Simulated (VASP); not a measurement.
# GaN (R3m) in VASP: further runs, part 2 of 2

VASP 6.6.1. The steps go on from the part before.

## (3) Single point, r2SCAN

File POSCAR:

```
GaN
1.0
    0.0000000000      2.2535006075      2.2535006075
    2.2535006075      0.0000000000      2.2535006075
    2.2535006075      2.2535006075      0.0000000000
Ga N
1 1
Direct
   -0.0384302272     -0.0384302272     -0.0384302272
    0.7500000000      0.7500000000      0.7500000000
```

File INCAR.step1:

```
SYSTEM = GaN
  PREC = Accurate
  ENCUT = 520
  ISMEAR = 0
  SIGMA = 0.2
  LREAL = .FALSE.
  LASPH = .TRUE.
  NELM = 80
  NBANDS = 16
  GGA = PE
  ALGO = Normal
  EDIFF = 1E-4
  LWAVE = .TRUE.
  LCHARG = .FALSE.
```

File INCAR.step2:

```
SYSTEM = GaN
  PREC = Accurate
  ENCUT = 520
  EDIFF = 1E-7
  ISMEAR = 0
  SIGMA = 0.2
  LREAL = .FALSE.
  LASPH = .TRUE.
  NELM = 80
  ALGO = Normal
  ISIF = 2
  LWAVE = .FALSE.
  LCHARG = .FALSE.
  METAGGA = R2SCAN
  LMIXTAU = .TRUE.
  NBANDS = 16
  ISTART = 1
```

File KPOINTS:

```
regular mesh
0
G
  10 10 10
  0 0 0
```

Potentials or basis: VASP PAW PBE potentials, release 64 (Ga_d, N).

Command:

```bash
$ cat potpaw_PBE.64/Ga_d/POTCAR potpaw_PBE.64/N/POTCAR > POTCAR
$ cp INCAR.step1 INCAR
$ mpirun -np 1 vasp_std > vasp.out
$ cp INCAR.step2 INCAR
$ mpirun -np 1 vasp_std > vasp.out
```

OUTCAR:

```text
SYSTEM = GaN
   PREC = Accurate
   ENCUT = 520
   EDIFF = 1E-7
   ISMEAR = 0
   LREAL = .FALSE.
   LASPH = .TRUE.
   NELM = 80
   ISIF = 2
   METAGGA = R2SCAN
   ISTART = 1

 ion  position               nearest neighbor table
   1  0.962  0.962  0.962-   2 1.65   2 2.07   2 2.07   2 2.07
   2  0.750  0.750  0.750-   1 1.65   1 2.07   1 2.07   1 2.07

  LATTYP: Found a face centered cubic cell.
 ALAT       =     4.5070012150

  Lattice vectors:

[... 641 lines left out ...]
 [... further k-points ...]

------------------------ aborting loop because EDIFF is reached ----------------------------------------

  FORCE on cell =-STRESS in cart. coord.  units (eV):
  Direction    XX          YY          ZZ          XY          YZ          ZX
  --------------------------------------------------------------------------------------
  -------------------------------------------------------------------------------------
  Total        2.0996371      2.0996371      2.0996371      3.2216445      3.2216445      3.2216445
  in kB      146.9778169    146.9778169    146.9778169    225.5200493    225.5200493    225.5200493
  external PRESSURE =     146.9778169 kB  Pullay stress =       0.0000000 kB

 VOLUME and BASIS-vectors are now :
 -----------------------------------------------------------------------------
  energy-cutoff  :      520.00
  volume of cell :       22.89
      direct lattice vectors                 reciprocal lattice vectors
     0.000000000  2.253500607  2.253500607    -0.221877020  0.221877020  0.221877020
     2.253500607  0.000000000  2.253500607     0.221877020 -0.221877020  0.221877020
     2.253500607  2.253500607  0.000000000     0.221877020  0.221877020 -0.221877020

 POSITION                                       TOTAL-FORCE (eV/Angst)
 -----------------------------------------------------------------------------------
      4.33380      4.33380      4.33380         4.617125      4.617125      4.617125
      3.38025      3.38025      3.38025        -4.617125     -4.617125     -4.617125
 -----------------------------------------------------------------------------------
    total drift:                                0.003736      0.003736      0.003736

  FREE ENERGIE OF THE ION-ELECTRON SYSTEM (eV)
  ---------------------------------------------------
  free  energy   TOTEN  =       -20.9456224838 eV

  energy  without entropy=      -20.9456224838  energy(sigma->0) =      -20.94562248
```

OUTCAR.step1:

```text
SYSTEM = GaN
   PREC = Accurate
   ENCUT = 520
   ISMEAR = 0
   LREAL = .FALSE.
   LASPH = .TRUE.
[... 677 lines left out ...]
      4.33380      4.33380      4.33380         4.459286      4.459286      4.459286
      3.38025      3.38025      3.38025        -4.459286     -4.459286     -4.459286
 -----------------------------------------------------------------------------------
    total drift:                                0.003277      0.003277      0.003277

  FREE ENERGIE OF THE ION-ELECTRON SYSTEM (eV)
  ---------------------------------------------------
  free  energy   TOTEN  =       -11.2268072530 eV

  energy  without entropy=      -11.2268072524  energy(sigma->0) =      -11.22680725
```

OSZICAR.step1:

```text
N       E                     dE             d eps       ncg     rms          rms(c)
DAV:   1     0.934642689767E+02    0.93464E+02   -0.83869E+03  3872   0.204E+03
DAV:   2    -0.677799850739E+01   -0.10024E+03   -0.93779E+02  4344   0.352E+02
DAV:   3    -0.134522871208E+02   -0.66743E+01   -0.66484E+01  4280   0.762E+01
DAV:   4    -0.135347317793E+02   -0.82445E-01   -0.82432E-01  4648   0.910E+00
DAV:   5    -0.135358250225E+02   -0.10932E-02   -0.10932E-02  4440   0.940E-01    0.831E+00
DAV:   6    -0.112327905421E+02    0.23030E+01   -0.57819E+00  5672   0.461E+01    0.284E+00
DAV:   7    -0.112396090839E+02   -0.68185E-02   -0.38081E-01  3896   0.704E+00    0.187E+00
DAV:   8    -0.112301911367E+02    0.94179E-02   -0.61170E-02  4352   0.356E+00    0.719E-01
DAV:   9    -0.112265481832E+02    0.36430E-02   -0.14227E-02  5448   0.265E+00    0.201E-01
DAV:  10    -0.112268478693E+02   -0.29969E-03   -0.13150E-03  4176   0.437E-01    0.766E-02
DAV:  11    -0.112268072530E+02    0.40616E-04   -0.12729E-04  2912   0.172E-01
   1 F= -.11226807E+02 E0= -.11226807E+02  d E =-.605347E-09
```

Run time: 2.5 min. Hardware: 1 thread of Intel Xeon 8259CL, shared host; peak memory 0.18 GiB.

What came out:

- Free energy: -20.9456 eV
- Pressure: 14.7 GPa
- Largest force: 7.997 eV/Å
- Band gap on the k mesh: 1.87 eV

Forces in eV/Å, atoms in the order of the input:
```
Ga   4.617  4.617  4.617
N   -4.617 -4.617 -4.617
```

Stress tensor (GPa, compression positive):
```
14.70 22.55 22.55
22.55 14.70 22.55
22.55 22.55 14.70
```

Levels at points of the mesh, in eV from the valence-band top:
```
           k point  band 7  band 8  band 9  band 10  band 11  band 12
(0.00, 0.00, 0.00)   -1.08    0.00    0.00     1.87    10.55    10.55
(0.50, 0.00, 0.00)   -7.10   -1.89   -0.52     4.56     8.98     9.24
(0.50, 0.50, 0.50)   -8.29   -1.35   -1.35     5.47     9.12    11.22
(0.50, 0.50, 0.00)   -6.53   -2.93   -2.92     3.25     6.77    12.00
```

Caveat: the cell differs from its parent crystal (all Ga atoms moved +0.300 Å, as atom 1 towards its neighbour atom 2 (N) at 1.952 Å); the cell stands under pressure; the PAW data sets were made with another functional, which shifts forces and pressure a little.

## (4) Single point, r2SCAN

POSCAR, as its differences from that of step 3:

```diff
@@ -8,3 +8,3 @@
 Direct
-   -0.0384302272     -0.0384302272     -0.0384302272
+   -0.0336264488     -0.0336264488     -0.0336264488
     0.7500000000      0.7500000000      0.7500000000
```

File INCAR.step1:

```
SYSTEM = GaN
ALGO = Normal
EDIFF = 1E-4
ENCUT = 520
GGA = PE
ISMEAR = 0
LASPH = .TRUE.
LCHARG = .FALSE.
LREAL = .FALSE.
LWAVE = .TRUE.
NBANDS = 16
NELM = 100
PREC = Accurate
SIGMA = 0.2
```

File INCAR.step2:

```
SYSTEM = GaN
ALGO = Normal
EDIFF = 1E-6
ENCUT = 520
ISIF = 2
ISMEAR = 0
ISTART = 1
LASPH = .TRUE.
LCHARG = .TRUE.
LELF = .TRUE.
LMIXTAU = .TRUE.
LREAL = .FALSE.
LVHAR = .TRUE.
LWAVE = .FALSE.
METAGGA = R2SCAN
NBANDS = 16
NELM = 100
PREC = Accurate
SIGMA = 0.2
```

File KPOINTS:

```
k-points
0
G
  10 10 10
  0 0 0
```

Command:

```bash
$ cat potpaw_PBE.64/Ga_d/POTCAR potpaw_PBE.64/N/POTCAR > POTCAR
$ cp INCAR.step1 INCAR
$ mpirun -np 1 vasp_std > vasp.out
$ cp INCAR.step2 INCAR
$ mpirun -np 1 vasp_std > vasp.out
```

It took 2 min on 1 thread of Intel Xeon 8259CL, shared host; peak memory 0.18 GiB.

Results (log left out):

- Free energy: -21.2141 eV
- Pressure: 10.7 GPa
- Largest force: 6.362 eV/Å
- Band gap on the k mesh: 1.88 eV

Forces in eV/Å, atoms in the order of the input:
```
Ga   3.673  3.673  3.673
N   -3.673 -3.673 -3.673
```

Stress tensor (GPa, compression positive):
```
10.67 17.87 17.87
17.87 10.67 17.87
17.87 17.87 10.67
```

Levels at points of the mesh, in eV from the valence-band top:
| k point | band 7 | band 8 | band 9 | band 10 | band 11 | band 12 |
| --- | --- | --- | --- | --- | --- | --- |
| (0.00, 0.00, 0.00) | -0.97 | 0.00 | 0.00 | 1.88 | 10.58 | 10.58 |
| (0.50, 0.00, 0.00) | -7.12 | -1.82 | -0.58 | 4.64 | 9.04 | 9.42 |
| (0.50, 0.50, 0.50) | -8.19 | -1.31 | -1.31 | 5.41 | 9.16 | 11.18 |
| (0.50, 0.50, 0.00) | -6.51 | -2.96 | -2.90 | 3.33 | 6.83 | 12.09 |

Caveat: the cell differs from its parent crystal (all Ga atoms moved +0.263 Å, as atom 1 towards its neighbour atom 2 (N) at 1.952 Å); the cell stands under pressure; the PAW data sets were made with another functional, which shifts forces and pressure a little.

## (5) The runs side by side

```csv
cell,gap on the mesh (eV),pressure (GPa),largest force (eV/Å)
"as given, atomic positions A",1.91,7.4,4.98
"as given, atomic positions B",1.87,14.7,8.00
"as given, atomic positions C",1.88,10.7,6.36
```

Alike in all rows: task single point; level r2SCAN; potentials or basis VASP PAW PBE potentials, release 64 (Ga_d, N); no spin polarisation; k mesh 10 × 10 × 10; cutoff (eV) 520; smearing gaussian 0.2 eV.

Caveats: the cell stands under pressure; the PAW data sets were made with another functional, which shifts forces and pressure a little.

Absolute energies hang on the potentials; compare differences alone.
